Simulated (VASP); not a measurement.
NiRh, 2 atoms in the cell. Symmetry: R-3m, No. 166, trigonal system. Conventional cell: a = 2.398 Å, b = 2.398 Å, c = 11.257 Å, α = 90.00°, β = 90.00°, γ = 120.00°. Within 3.1 Å of Ni (site symmetry -3m) lie 6 Rh at 2.33 Å and 6 Ni at 2.40 Å. Within 3.1 Å of Rh (site symmetry -3m) lie 6 Ni at 2.33 Å and 6 Rh at 2.40 Å. 

```yaml
Program: VASP 6.6.1
Task: single point
Functional: PBEsol
Potentials_or_basis: VASP PAW PBE potentials, release 64 (Ni, Rh_pv)
Cutoff: 520 eV
k_mesh: 15 × 15 × 15
Occupations: fermi-dirac, width 0.05 eV
Spin: collinear spin, ferromagnetic start
Starting_moments: "[1.5, 1.0] μB"
Dipole_correction: no
Further_INCAR_settings: ALGO = Normal; EDIFF = 1e-06; NBANDS = 24
```

Potentials or basis: VASP PAW PBE potentials, release 64 (Ni, Rh_pv).

Launch:

```sh
$ cat potpaw_PBE.64/Ni/POTCAR potpaw_PBE.64/Rh_pv/POTCAR > POTCAR
$ mpirun -np 1 vasp_std > vasp.out
```

Hardware: 1 thread of Intel(R) Xeon(R) Platinum 8259CL CPU @ 2.50GHz (Skylake/Cascade Lake), with other jobs on the host.

Problem. How long does it take, and how much memory?

Solution. Wall time 10 min on 1 thread of Intel(R) Xeon(R) Platinum 8259CL CPU @ 2.50GHz (Skylake/Cascade Lake), on a shared host, peak memory 0.38 GiB. Counts: scf iterations 14, k points 344.
